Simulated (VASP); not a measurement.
Input of a VASP 6.6.1 run:

Contents of INCAR:

```
PREC     = Accurate       # precision mode
ENCUT    = 750            # plane-wave cutoff, eV
EDIFF    = 1E-6           # SCF threshold, eV
ISMEAR   = 0              # smearing method
SIGMA    = 0.2            # smearing width, eV
LREAL    = False          # projectors in reciprocal space
LASPH    = True           # aspherical terms in the spheres
NELM     = 120            # most SCF steps
ALGO     = Normal         # electronic algorithm
ISIF     = 2              # what is computed and relaxed
LWAVE    = False          # write WAVECAR
LCHARG   = False          # write CHGCAR
GGA      = PE             # functional
NBANDS   = 22             # bands
GGA_COMPAT= False
```

Contents of KPOINTS:

```
regular mesh
0
Gamma
  5 5 3
```

POSCAR

```
Li3GeN
1.0
    3.5398661195      0.0000000028      0.0000000000
   -1.7699330622      3.0656139841      0.0000000000
    0.0000000000      0.0000000000      5.2141119762
Li Ge N
3 1 1
Direct
    0.6666666667      0.3333333333      0.7096367285
    0.6666666667      0.3333333333      0.2903632715
    0.0000000000      0.0000000000      0.5000000000
    0.3333333333      0.6666666667      0.0000000000
    0.3333333333      0.6666666667      0.5000000000
```

Potentials or basis: VASP PAW PBE potentials, release 64 (Li_sv, Ge_d, N).

Run with:

```sh
$ cat potpaw_PBE.64/Li_sv/POTCAR potpaw_PBE.64/Ge_d/POTCAR potpaw_PBE.64/N/POTCAR > POTCAR
$ mpirun -np 1 vasp_std > vasp.out
```

Question: What does it give for the band gap on the k mesh?

Answer: Zero (bands 14 and 15 overlap by 4.06 eV).

Question: Estimate the pressure.

Answer: -0.2 GPa.

Question: Estimate the largest force.

Answer: 0.012 eV/Å.

Stress tensor (GPa, compression positive):
```
-0.30  0.00  0.00
 0.00 -0.30  0.00
 0.00  0.00  0.04
```

Caveat: the k points lie up to 0.41 Å⁻¹ apart, too coarse for converged energies and pressures of a metal.

Time and hardware: the PBE single point behind this (5 atoms in its input) took 27 s of wall time on one MPI rank of Intel Xeon 8481C. The host was shared, so the time is rough.
